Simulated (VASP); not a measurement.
# LaB17N17 (a cell with a defect) in VASP: further runs, part 2 of 2

VASP 6.6.1. Earlier steps stand in the parts before.

**3. Single point, PBE, collinear spin**

Contents of INCAR:

```
SYSTEM = LaB17N17
  PREC = Accurate
  ENCUT = 520
  EDIFF = 1E-6
  ISMEAR = -1
  SIGMA = 0.01
  LREAL = Auto
  LASPH = .True.
  NELM = 200
  ALGO = Normal
  ISIF = 2
  LWAVE = .False.
  LCHARG = .False.
  ISPIN = 2
  MAGMOM = 0 0.12 0 0 0 0 0 0 0 0 0 0 0 0 0.01 0 0.01 0.03 0 0.02 0 0.02 0 0 0 0.01 0.01 0 0.01 0 0.1 0 0 0 0.06
  LORBIT = 11
  NUPDOWN = 1.0
  LMAXMIX = 6
  GGA = PE
  NBANDS = 100
  GGA_COMPAT = .False.
```

Contents of KPOINTS:

```
Automatic mesh
0
Gamma
  1 1 1
  0 0 0
```

Contents of POSCAR:

```
LaB17N17
1.0
    7.4650312800      0.0000000000      0.0000000000
   -3.7325156400      6.4649067300      0.0000000000
    0.0000000000      0.0000000000      6.4954828800
B N La
17 17 1
Direct
   -0.0015489219      0.1226712207      0.2496721229
    0.3392841112      0.2238411257      0.7541987394
   -0.0022516243      0.4540365581      0.2641986796
    0.3492772717      0.5694635907      0.7816746028
   -0.0001310863      0.7912793198      0.2295210422
    0.3587515791      0.9022091491      0.8033408903
    0.3328707359      0.1235535226      0.2407526937
    0.7162206402      0.2445285085      0.8161319332
    0.3322979339      0.4538254181      0.2274817788
    0.3316971130      0.7884254503      0.2638450492
    0.6837612988      0.8973881979      0.7731149620
    0.6656944588      0.1231225806      0.2644511627
    1.0185006970      0.2297535080      0.7162680721
    0.6746501181      0.4496174688      0.1326514157
    1.0092354313      0.5718858994      0.7783390540
    0.6668961466      0.7907237047      0.2174601990
    1.0212700313      0.8876589005      0.7526618252
    0.2408930286      0.3444550854      0.7472879368
    0.1098642329      0.0125103120      0.2509279187
    0.2334502498      0.6775624433      0.8058341615
    0.1107570234      0.3445653732      0.2542265187
    0.2419213174      1.0071379638      0.7807254816
    0.1078708165      0.6775856455      0.2628963899
    0.4421662435      0.0109853093      0.2646377539
    0.5658356892      0.6814653612      0.7798267032
    0.4430394463      0.3429039416      0.1987043956
    0.5823831445      1.0192668317      0.8048316186
    0.4441030634      0.6768232215      0.2462257279
    0.9114715705      0.3466773913      0.6973155166
    0.7763096531      0.0107503484      0.2515560475
    0.7232267693      0.4170539673      0.9164113138
    0.7757654056      0.3450490615      0.2674897359
    0.9077821949      1.0003313690      0.7364129947
    0.7808866554      0.6831495309      0.1862756045
    0.6808284946      0.5198922646      0.5571077727
```

Potentials or basis: VASP PAW PBE potentials, release 64 (B, N, La).

Command:

```sh
$ cat potpaw_PBE.64/B/POTCAR potpaw_PBE.64/N/POTCAR potpaw_PBE.64/La/POTCAR > POTCAR
$ mpirun -np 1 vasp_gam > vasp.out
```

OUTCAR:

```text
SYSTEM = LaB17N17
   PREC = Accurate
   ENCUT = 520
   EDIFF = 1E-6
   ISMEAR = -1
   LREAL = Auto
   LASPH = .True.
   NELM = 200
   ISIF = 2
   ISPIN = 2
   LORBIT = 11
   NUPDOWN = 1.0
   GGA = PE

 ion  position               nearest neighbor table
   1  0.998  0.123  0.250-  19 1.43  21 1.43  30 1.44
   2  0.339  0.224  0.754-  22 1.41  18 1.42  35 2.72
   3  0.998  0.454  0.264-  32 1.44  21 1.44  23 1.45
   4  0.349  0.569  0.782-  25 1.40  20 1.46  18 1.47
   5  1.000  0.791  0.230-  19 1.44  34 1.44  23 1.45
   6  0.359  0.902  0.803-  22 1.44  27 1.45  20 1.46
   7  0.333  0.124  0.241-  24 1.44  19 1.44  26 1.44
   8  0.716  0.245  0.816-  31 1.42  27 1.47  29 1.48  35 2.77
   9  0.332  0.454  0.227-  21 1.44  26 1.45  28 1.45
  10  0.332  0.788  0.264-  24 1.44  23 1.45  28 1.45
  11  0.684  0.897  0.773-  25 1.40  27 1.46  33 1.47
  12  0.666  0.123  0.264-  32 1.43  30 1.44  24 1.45
  13  0.019  0.230  0.716-  18 1.45  29 1.45  33 1.49
  14  0.675  0.450  0.133-  31 1.50  34 1.55  26 1.56  32 1.59  35 2.80
  15  0.009  0.572  0.778-  20 1.46  29 1.55  35 2.70
  16  0.667  0.791  0.217-  30 1.44  34 1.45  28 1.45
  17  0.021  0.888  0.753-  22 1.44  33 1.47
  18  0.241  0.344  0.747-   2 1.42  13 1.45   4 1.47
  19  0.110  0.013  0.251-   1 1.43   5 1.44   7 1.44
  20  0.233  0.678  0.806-   6 1.46   4 1.46  15 1.46
  21  0.111  0.345  0.254-   1 1.43   3 1.44   9 1.44
  22  0.242  0.007  0.781-   2 1.41  17 1.44   6 1.44
  23  0.108  0.678  0.263-   3 1.45  10 1.45   5 1.45
  24  0.442  0.011  0.265-  10 1.44   7 1.44  12 1.45
  25  0.566  0.681  0.780-  11 1.40   4 1.40  35 2.31
  26  0.443  0.343  0.199-   7 1.44   9 1.45  14 1.56
  27  0.582  0.019  0.805-   6 1.45  11 1.46   8 1.47
  28  0.444  0.677  0.246-   9 1.45  16 1.45  10 1.45
[... 263 lines left out ...]
      5     -12.5709      1.00000
      6     -12.4881      1.00000
[... 77 lines left out ...]
     84       8.7816      0.00000
     85       8.8613      0.00000
 Fermi energy:         4.4125390441

 spin component 2

 k-point     1 :       0.0000    0.0000    0.0000
  band No.  band energies     occupation
      1     -26.4871      1.00000
      2     -14.3913      1.00000
      3     -13.8368      1.00000
      4     -12.9239      1.00000
      5     -12.5493      1.00000
      6     -12.4630      1.00000
[... 77 lines left out ...]
     84       8.8221      0.00000
     85       8.9125      0.00000
 [bands above 85 left out]

------------------------ aborting loop because EDIFF is reached ----------------------------------------

  FORCE on cell =-STRESS in cart. coord.  units (eV):
  Direction    XX          YY          ZZ          XY          YZ          ZX
  --------------------------------------------------------------------------------------
  -------------------------------------------------------------------------------------
  Total       12.3336799      3.4744120     23.9599303      1.7618043     -1.3032817      0.9508831
  in kB       63.0373455     17.7576939    122.4590241      9.0045686     -6.6610632      4.8599563
  external PRESSURE =      67.7513545 kB  Pullay stress =       0.0000000 kB

 VOLUME and BASIS-vectors are now :
 -----------------------------------------------------------------------------
  energy-cutoff  :      520.00
  volume of cell :      313.48
      direct lattice vectors                 reciprocal lattice vectors
     7.465031280  0.000000000  0.000000000     0.133957912  0.077340636  0.000000000
    -3.732515640  6.464906730  0.000000000     0.000000000  0.154681273  0.000000000
     0.000000000  0.000000000  6.495482880     0.000000000  0.000000000  0.153953142

 POSITION                                       TOTAL-FORCE (eV/Angst)
 -----------------------------------------------------------------------------------
      6.99560      0.79306      1.62174         0.000307      0.001794      0.003385
      1.69728      1.44711      4.89888         0.015363      0.006728     -0.002147
      5.75352      2.93530      1.71610         0.003672      0.006943      0.007392
      0.48183      3.68153      5.07735         0.003326     -0.015678      0.004984
      4.51059      5.11555      1.49085         0.006266     -0.001937      0.001235
     -0.68942      5.83270      5.21809        -0.000420      0.005241      0.005412
[... 27 lines left out ...]
      3.27948      4.41650      1.20995        -0.001956     -0.012113      0.006703
      3.14190      3.36106      3.61868         0.007879      0.001866      0.011074
 -----------------------------------------------------------------------------------
    total drift:                                0.002423      0.001381      0.004503

  FREE ENERGIE OF THE ION-ELECTRON SYSTEM (eV)
  ---------------------------------------------------
  free  energy   TOTEN  =      -293.2560746001 eV

  energy  without entropy=     -293.2560746001  energy(sigma->0) =     -293.25607460

 total charge

# of ion       s       p       d       f       tot
--------------------------------------------------
    1        0.742   1.477   0.000   0.000   2.220
    2        0.749   1.285   0.000   0.000   2.034
    3        0.739   1.454   0.000   0.000   2.193
    4        0.738   1.450   0.000   0.000   2.188
    5        0.737   1.454   0.000   0.000   2.191
    6        0.736   1.420   0.000   0.000   2.156
[... 27 lines left out ...]
   34        1.221   2.780   0.000   0.000   4.001
   35        2.028   5.684   0.760   0.258   8.730
--------------------------------------------------
tot         35.239  76.620   0.760   0.258 112.878

 magnetization (x)

# of ion       s       p       d       f       tot
--------------------------------------------------
    1       -0.000  -0.000   0.000   0.000  -0.000
    2        0.054   0.190   0.000   0.000   0.244
    3        0.000  -0.000   0.000   0.000   0.000
    4        0.000  -0.001   0.000   0.000  -0.001
    5        0.000   0.000   0.000   0.000   0.000
    6        0.000   0.000   0.000   0.000   0.001
[... 27 lines left out ...]
   34        0.001   0.001   0.000   0.000   0.003
   35        0.003   0.013   0.085   0.015   0.117
--------------------------------------------------
tot          0.074   0.449   0.085   0.015   0.623
```

OSZICAR:

```text
N       E                     dE             d eps       ncg     rms          rms(c)
DAV:   1     0.152804551425E+04    0.15280E+04   -0.77073E+04   584   0.187E+03
DAV:   2    -0.725988310656E+02   -0.16006E+04   -0.14726E+04   624   0.482E+02
DAV:   3    -0.308481101553E+03   -0.23588E+03   -0.22504E+03   516   0.154E+02
DAV:   4    -0.323371843786E+03   -0.14891E+02   -0.14765E+02   592   0.422E+01
DAV:   5    -0.323916157774E+03   -0.54431E+00   -0.54314E+00   688   0.752E+00    0.333E+01
DAV:   6    -0.295843527293E+03    0.28073E+02   -0.89129E+01   528   0.276E+01    0.149E+01
DAV:   7    -0.293933734092E+03    0.19098E+01   -0.68241E+00   576   0.112E+01    0.919E+00
DAV:   8    -0.293259702578E+03    0.67403E+00   -0.22830E+00   552   0.526E+00    0.200E+00
DAV:   9    -0.293251710558E+03    0.79920E-02   -0.19635E-01   576   0.207E+00    0.869E-01
DAV:  10    -0.293253864316E+03   -0.21538E-02   -0.37920E-02   496   0.696E-01    0.497E-01
DAV:  11    -0.293254779208E+03   -0.91489E-03   -0.69389E-03   608   0.332E-01    0.231E-01
DAV:  12    -0.293255753049E+03   -0.97384E-03   -0.21395E-03   528   0.175E-01    0.757E-02
DAV:  13    -0.293255969764E+03   -0.21671E-03   -0.47434E-04   584   0.861E-02    0.408E-02
DAV:  14    -0.293256041513E+03   -0.71749E-04   -0.93391E-05   616   0.403E-02    0.258E-02
DAV:  15    -0.293256066884E+03   -0.25371E-04   -0.31519E-05   536   0.246E-02    0.122E-02
DAV:  16    -0.293256074166E+03   -0.72819E-05   -0.11783E-05   544   0.151E-02    0.508E-03
DAV:  17    -0.293256074600E+03   -0.43454E-06   -0.15233E-06   400   0.654E-03
   1 F= -.29325607E+03 E0= -.29325607E+03  d E =-.107465E-11  mag=     1.0000
```

stdout:

```text
POSCAR found type information on POSCAR B N La
 POSCAR found :  3 types and      35 ions
 scaLAPACK will be used
 LDA part: xc-table for (Slater+PW92), standard interpolation
 POSCAR, INCAR and KPOINTS ok, starting setup
 FFT: planning ... GRIDC
 FFT: planning ... GRID_SOFT
 FFT: planning ... GRID
 WAVECAR not read
 entering main loop
```

It took 2.3 min on 1 thread of Intel Xeon 8481C, shared host; peak memory 0.5 GiB.

What came out:

```yaml
Free_energy: -293.2561 eV
Pressure: 6.8 GPa
Largest_force: 0.038 eV/Å
Net_moment: 1.00 μB per cell
Site_moments: B -0.00, +0.24, +0.00, -0.01, +0.01, +0.02 (each value once); N +0.04, -0.00, +0.02, +0.00, +0.01, +0.12 (each value once); La +0.12 μB
Valence_electrons_inside_the_program's_atomic_spheres: B 2.22, 2.03, 2.19, 2.16, 2.18, 2.17, 2.10, 1.81, 1.92 (each value once); N 4.01, 4.05, 4.00, 4.04, 4.03, 3.99, 4.02, 3.94, 3.86, 3.96 (each value once); La 8.73
```

Forces in eV/Å, atoms in the order of the input:
```
B    0.000  0.002  0.003
B    0.015  0.007 -0.002
B    0.004  0.007  0.007
B    0.003 -0.016  0.005
B    0.006 -0.002  0.001
B    0.000  0.005  0.005
B    0.004 -0.005  0.002
B   -0.021 -0.026  0.002
B   -0.001  0.004 -0.002
B   -0.001 -0.002  0.005
B    0.017  0.002  0.001
B   -0.005 -0.004  0.007
B   -0.006 -0.003 -0.013
B   -0.006  0.005 -0.001
B   -0.035  0.010 -0.003
B   -0.004 -0.002 -0.006
B   -0.003 -0.038 -0.004
N    0.006  0.008 -0.001
N   -0.001  0.001 -0.001
N    0.002  0.002  0.003
N   -0.002 -0.001  0.000
N    0.009  0.009  0.002
N    0.001  0.001 -0.001
N    0.001  0.002  0.000
N    0.022 -0.013 -0.012
N    0.012  0.006  0.003
N   -0.004  0.010  0.001
N   -0.002  0.001  0.001
N    0.008  0.010 -0.022
N    0.000  0.001  0.001
N   -0.004  0.017 -0.006
N   -0.017  0.008  0.006
N   -0.005  0.004 -0.002
N   -0.002 -0.012  0.007
La   0.008  0.002  0.011
```

Caveat: the k points lie up to 0.97 Å⁻¹ apart, too coarse for converged energies, forces and pressures; the total moment is fixed, so each spin has its own Fermi level and the state may be an excited one.
